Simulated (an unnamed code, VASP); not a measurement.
Two plane-wave programs on BeSb

INCAR

```
SYSTEM = BeSb
ALGO     = Normal         ! electronic algorithm
EDIFF    = 1E-6           ! SCF threshold, eV
ENCUT    = 600            ! plane-wave cutoff, eV
GGA_COMPAT= .False.      
ISIF     = 2              ! what is computed and relaxed
ISMEAR   = 0              ! smearing method
LASPH    = .True.         ! aspherical terms in the spheres
LCHARG   = .True.         ! write CHGCAR
LELF     = .True.         ! ELF
LREAL    = .False.        ! projectors in reciprocal space
LVHAR    = .True.       
LWAVE    = .False.        ! write WAVECAR
NBANDS   = 10             ! bands
NELM     = 120            ! most SCF steps
PREC     = Accurate       ! precision mode
SIGMA    = 0.0358         ! smearing width, eV
```

The input KPOINTS:

```
k-points
0
Gamma
  11 11 11
  0 0 0
```

File POSCAR:

```
BeSb
1.0
    0.0000000000      2.7646500000      2.7646500000
    2.7646500000      0.0000000000      2.7646500000
    2.7646500000      2.7646500000      0.0000000000
Be Sb
1 1
Direct
    0.0000000000      0.0000000000      0.0000000000
    0.5000000000      0.5000000000      0.5000000000
```

Input for the unnamed code:

```yaml
crystal:
  lattice:
    - [0.0, 2.76465, 2.76465]
    - [2.76465, 0.0, 2.76465]
    - [2.76465, 2.76465, 0.0]
  atoms:
    - { symbol: Be, position: [0.0, 0.0, 0.0] }
    - { symbol: Sb, position: [0.5, 0.5, 0.5] }
  symmetry: { tolerance: 0.0003 }
kpoints:
  mp_grid: { grid: [11, 11, 11], shift: [0, 0, 0] }
  band_path:
    path:
      - [0.0, 0.0, 0.0]
      - [0.5, 0.0, 0.5]
      - [0.625, 0.25, 0.625]
      - [0.375, 0.375, 0.75]
      - [0.0, 0.0, 0.0]
      - [0.5, 0.5, 0.5]
      - [0.5, 0.25, 0.75]
      - [0.5, 0.0, 0.5]
    npoints: 8
magnetization:
  spin_polarized: false
scf:
  occupations: { method: gaussian, width: 0.0358 }
  lower_state_search: "off"
  max_iter: 200
hamiltonian:
  pseudopotentials: { kind: paw }
  xc: lda
basis:
  ecutwfc: 420
  fft_grid_basis: typed
output:
  forces: true
  stress: true
  eigenvalues: true
  bader: true
  populations: true
  elf: true
  write_potential: true
  volumetric_format: npy
  dos:
    e_range: [-12, 8]
    de: 0.05
    projected: { site_lists: { Be: [Be], Sb: [Sb] } }
checkpoint:
  read: saved_state
```

Alike in both runs: task single point; functional LDA; k mesh 11 × 11 × 11; occupations gaussian, width 0.0358 eV; no spin polarisation.

|  | VASP | unnamed code |
| --- | --- | --- |
| version | VASP 6.6.1 | unnamed code |
| potentials or method | VASP PAW LDA potentials, release 64 (Be, Sb) | PAW plane waves |
| plane-wave cutoff (eV) | 600 | 420 |
| valence electrons in the cell | 7 | 17 |

The unnamed code gave:

* pressure (GPa): -11.2

Q: What did VASP give for the same quantities?

A: Pressure (GPa): -11.0.

LDA's correlation is that of Perdew and Zunger in VASP and of Perdew and Wang (1992) in the unnamed code. VASP's potentials hold 7 valence electrons a cell and the unnamed code's 17, so a difference there can come from the potentials and not from the codes.

Spin-orbit coupling is off throughout.
